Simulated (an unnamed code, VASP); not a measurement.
## Hf2S in VASP and in the unnamed code

```xyz
6
Lattice="3.3743 0.0000 0.0000 -1.6871 2.9222 0.0000 0.0000 0.0000 11.7174" Properties=species:S:1:pos:R:3 pbc="T T T"
Hf    1.6871    0.9741   10.5435
Hf    0.0000    1.9481    4.6848
Hf    1.6871    0.9741    7.0327
Hf    0.0000    1.9481    1.1739
S     0.0000    0.0000    8.7881
S     0.0000    0.0000    2.9294
```

Alike in both runs: task single point; functional r2SCAN; k mesh 12 × 12 × 4; no spin polarisation.

|  | VASP | unnamed code |
| --- | --- | --- |
| version | VASP 6.6.1 | unnamed code |
| potentials or method | VASP PAW PBE potentials, release 64 (Hf_pv, S) | scalar-relativistic, plane waves, PAW |
| plane-wave cutoff (eV) | 520 | 500 |
| occupations | methfessel-paxton of order 1, width 0.05 eV | cold, width 0.05 eV |
| valence electrons in the cell | 52 | 116 |

```tsv
	VASP	unnamed code	unnamed code less VASP
gap on the k mesh at the Fermi level (eV)	none	none	-
pressure (GPa)	0.0	0.9	+0.88
traceless stress, the component that is largest in VASP (GPa)	-0.12	-0.02	+0.097
rms of the force components (eV/Å)	0.018	0.013	-0.0043
```

VASP's potentials were made for PBE, not for r2SCAN. Atom by atom the forces differ by 0.004 eV/Å (rms over components). A gap of «none» marks a metal or a gap that the smearing closes. VASP's potentials hold 52 valence electrons a cell and the unnamed code's 116, so a difference there can come from the potentials and not from the codes.

Neither program's run includes spin-orbit coupling.

Cost of the runs:

|  | VASP | unnamed code |
| --- | --- | --- |
| wall time | not given | 95 s |
| run on | 1 core | 1 thread |
| processor | Intel Xeon 6975P-C (Granite Rapids) | Intel Xeon at 2.5 GHz (Skylake/Cascade Lake) |
| launch command | `mpirun -np 1 vasp_std > vasp.out` | `dft run input.yaml --threads 1 --pin off --max-ram 2560MiB --backend cpu --events-out ev --progress --plain --runs-dir out` |

Each time is that of a single run on a shared host, so it is rough. A time includes anything else that the run computed. The unnamed code was a development build.
